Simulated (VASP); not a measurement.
Crystal: Pt.

```
Pt
1.0
     4.40203    0.00000    0.00000
    -2.20101    3.81227    0.00000
     0.00000    0.00000    2.69844
Pt
3
Direct
  0.00000 0.00000 0.00000
  0.33333 0.66667 0.50000
  0.66667 0.33333 0.50000
```

This isn't the form of Pt at room conditions, which is fcc.

* Program: VASP 6.6.1
* Task: relaxation of cell and atoms
* Functional: BLYP
* Potentials or basis: VASP PAW PBE potentials, release 64 (Pt_sv_GW)
* Cutoff: 570 eV
* k mesh: 8 × 8 × 12
* Occupations: fermi-dirac, width 0.1 eV
* Spin: no spin polarisation

At the start: pressure 32.3 GPa; volume 15.09 Å³/atom.

Question: Where does the relaxation end?

Answer: Over 10 steps the energy falls by 175.4 meV/atom and the volume is 16.95 Å³/atom (+12.3 %); space group P6/mmm (No. 191, to 0.1 Å) before and after.

The path:
| step | energy change (eV) | largest force (eV/Å) | pressure (GPa) | volume (Å³) |
| --- | --- | --- | --- | --- |
| 1 | 0.0000 | 0.0000 | 32.34 | 45.28 |
| 2 | 1.4014 | 0.0000 | -24.72 | 68.27 |
| 3 | -0.5138 | 0.0000 | -2.99 | 51.65 |
| 4 | -0.5197 | 0.0000 | -0.91 | 51.09 |
| 5 | -0.5200 | 0.0000 | -0.32 | 50.94 |
| 6 | -0.5258 | 0.0000 | 0.22 | 50.79 |
| 7 | -0.5261 | 0.0000 | 0.12 | 50.81 |
| 8 | -0.5261 | 0.0000 | 0.11 | 50.82 |
| 9 | -0.5260 | 0.0000 | -0.22 | 50.89 |
| 10 | -0.5261 | 0.0000 | -0.01 | 50.85 |

Final structure:
```cif
data_structure
_symmetry_space_group_name_H-M 'P 1'
_symmetry_Int_Tables_number 1
_cell_length_a 4.6202
_cell_length_b 4.6202
_cell_length_c 2.7507
_cell_angle_alpha 90.000
_cell_angle_beta 90.000
_cell_angle_gamma 120.000
_cell_volume 50.85
loop_
_atom_site_label
_atom_site_type_symbol
_atom_site_fract_x
_atom_site_fract_y
_atom_site_fract_z
_atom_site_occupancy
Pt1 Pt 0.00000 0.00000 0.00000 1
Pt2 Pt 0.33333 0.66667 0.50000 1
Pt3 Pt 0.66667 0.33333 0.50000 1
```

Caveat: the PAW data sets were made with another functional, which shifts forces and pressure a little.

Time and hardware: the BLYP cell relaxation behind this (3 atoms in its input) needed 16 min of wall time on one MPI rank of Intel Xeon Platinum 8259CL (Skylake/Cascade Lake). Command: `mpirun -np 1 vasp_std > vasp.out`. The host was shared with other jobs, which can slow a run.
